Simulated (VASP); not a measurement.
Ca, 2 atoms in the cell. The structure is cubic, space group Fd-3m (No. 227). The conventional cell has a = 8.788 Å, b = 8.788 Å, c = 8.788 Å, α = 90.00°, β = 90.00°, γ = 90.00°. Within 5.0 Å of Ca (site symmetry -43m) lie 4 Ca at 3.81 Å. This isn't the form of Ca at room conditions, which is fcc.

- Program: VASP 6.6.1
- Task: single point
- Functional: PBE
- Potentials or basis: VASP PAW PBE potentials, release 64 (Ca_sv)
- Cutoff: 520 eV
- k mesh: 22 × 22 × 22
- Occupations: fermi-dirac, width 0.0612256 eV
- Spin: no spin polarisation
- Dipole correction: no
- Further INCAR settings: ALGO = Normal; EDIFF = 1e-07; NBANDS = 17

Potentials or basis: VASP PAW PBE potentials, release 64 (Ca_sv).

Launch:

```sh
$ cat potpaw_PBE.64/Ca_sv/POTCAR > POTCAR
$ mpirun -np 1 vasp_std > vasp.out
```

Hardware: 1 thread of AMD EPYC 7R13 (shared host).

How long does it take, and how much memory?

Run time: 33 min on 1 thread of AMD EPYC 7R13, on a shared host, peak memory 0.91 GiB. Counts: scf iterations 15, k points 328.
